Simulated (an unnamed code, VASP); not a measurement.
# Sb: VASP beside the unnamed code

The input POSCAR:

```
Sb
1.0
   -1.5765401831      1.5765401831      2.7119384313
    1.5765401831     -1.5765401831      2.7119384313
    1.5765401831      1.5765401831     -2.7119384313
Sb
1
Direct
    0.0000000000      0.0000000000      0.0000000000
```

INCAR.step1

```
ALGO = Normal ; EDIFF = 1E-5
ENCUT = 550 ; GGA = PE
GGA_COMPAT = False ; ISMEAR = 0
LASPH = True ; LCHARG = False
LREAL = False ; LWAVE = True
NBANDS = 8 ; NELM = 120
PREC = Accurate ; SIGMA = 0.15
```

INCAR.step2

```
ALGO = Normal ; EDIFF = 1E-6
ENCUT = 550 ; GGA_COMPAT = False
ISIF = 2 ; ISMEAR = 0
ISTART = 1 ; LASPH = True
LCHARG = False ; LMIXTAU = True
LREAL = False ; LWAVE = False
METAGGA = R2SCAN ; NBANDS = 8
NELM = 120 ; PREC = Accurate
SIGMA = 0.15
```

Contents of KPOINTS:

```
k-points
0
Gamma
  24 24 24
```

Input for the unnamed code:

```yaml
crystal:
  lattice:
    - [-1.5765401831, 1.5765401831, 2.7119384313]
    - [1.5765401831, -1.5765401831, 2.7119384313]
    - [1.5765401831, 1.5765401831, -2.7119384313]
  atoms:
    - { symbol: Sb, position: [0.0, 0.0, 0.0] }
basis:
  ecutwfc: 500
kpoints:
  mp_grid: { grid: [24, 24, 24] }
hamiltonian:
  xc: r2scan
scf:
  occupations: { method: gaussian, width: 0.15 }
output:
  forces: true
  stress: true
  eigenvalues: true
```

Alike in both runs: task single point; functional r2SCAN; k mesh 24 × 24 × 24; occupations gaussian, width 0.15 eV; no spin polarisation.

|  | VASP | unnamed code |
| --- | --- | --- |
| version | VASP 6.6.1 | unnamed code |
| potentials or method | VASP PAW PBE potentials, release 64 (Sb) | scalar-relativistic, plane waves, PAW |
| plane-wave cutoff (eV) | 550 | 500 |
| valence electrons in the cell | 5 | 15 |

```tsv
	VASP	unnamed code	unnamed code less VASP
gap on the k mesh at the Fermi level (eV)	none	none	-
pressure (GPa)	1.2	1.3	+0.08
traceless stress, the component that is largest in VASP (GPa)	0.98	1.04	+0.055
```

VASP's potentials were made for PBE, not for r2SCAN. A gap of «none» marks a metal or a gap that the smearing closes. With one functional, cell and mesh, what is left measures potentials, basis and numerics. VASP's potentials hold 5 valence electrons a cell and the unnamed code's 15, so a difference there can come from the potentials and not from the codes.

Neither program's run includes spin-orbit coupling.

Run times:

- unnamed code: 42 s of wall time on 1 thread (processor not recorded), started by `dft run input.yaml --threads 1 --pin off --max-ram 1228MiB --backend cpu --events-out ev --progress --plain --runs-dir out`.

Each time is that of a single run on a host shared with other jobs, which can slow it. A run may also have computed things that aren't shown. The unnamed code was a development build.
